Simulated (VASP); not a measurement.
Write the native input for VASP 6.6.1 that does the following.

```yaml
Task: single point
Functional: LDA
Potentials_or_basis: VASP PAW LDA potentials, release 64 (Ga_d, Y_sv)
Cutoff: 520 eV
k_mesh: 2 × 2 × 2
Occupations: fermi-dirac, width 0.1 eV
Spin: no spin polarisation
Dipole_correction: no
Further_INCAR_settings: LREAL = Auto; ALGO = Normal; EDIFF = 1e-07; NBANDS = 160
```

The structure of Y7Ga16 (a cell with a defect) lies in POSCAR:

```
Y7Ga16
1.0
    8.3400355600      0.0000000000      0.0000000000
   -4.1700177800      7.2226843800      0.0000000000
    0.0000000000      0.0000000000      8.1303974800
Ga Y
16 7
Direct
    0.1672820969      0.3329886609      0.2449502629
    0.3337348736      0.1665102525      0.2561782502
    0.1672427257      0.3329602781      0.7562947587
    0.3337597132      0.1665006993      0.7452742643
    0.1668465625      0.8327646182      0.2567563277
    0.3337786391      0.6658975731      0.2567661674
    0.1668150895      0.8327565879      0.7433822288
    0.3337691373      0.6659051880      0.7447682619
    0.6674094399      0.3333185937      0.2563990266
    0.8343935880      0.1665415428      0.2570769763
    0.6674947151      0.3334701993      0.7440143013
    0.8343128683      0.1665000070      0.7440944941
    0.6674386032      0.8328011697      0.2557213230
    0.8339196552      0.6662884250      0.2452498792
    0.6675114959      0.8327527113      0.7445338330
    0.8339706610      0.6663276071      0.7569955854
    0.0006191433     -0.0003415628      0.0005384731
    0.0005789982     -0.0003304865      0.5005127990
    0.0006074197      0.4996153522      0.0005432699
    0.0006167738      0.4996323818      0.5005188258
    0.5005806119      0.4996434580      0.0005283875
    0.5006100093     -0.0003709147      0.5004877080
    0.5006269059      0.4996489962      0.5005651950
```

The input as run:

INCAR

```
PREC = Accurate
ENCUT = 520
EDIFF = 1E-7
ISMEAR = -1
SIGMA = 0.1
LREAL = Auto
LASPH = T
NELM = 100
ALGO = Normal
ISIF = 2
LWAVE = F
LCHARG = F
GGA = CA
NBANDS = 160
```

KPOINTS

```
Automatic mesh
0
Gamma
  2 2 2
```

Potentials or basis: VASP PAW LDA potentials, release 64 (Ga_d, Y_sv).

Launch:

```console
$ cat potpaw_LDA.64/Ga_d/POTCAR potpaw_LDA.64/Y_sv/POTCAR > POTCAR
$ mpirun -np 1 vasp_std > vasp.out
```

It gave:

```json
{
 "Pressure": "-3.1 GPa",
 "Largest force": "0.004 eV/Å"
}
```

Caveat: the k points lie up to 0.43 Å⁻¹ apart.

It took 17 min on 1 thread of AMD EPYC 9R45 96-Core Processor (Zen 5), on a shared host, peak memory 0.63 GiB.
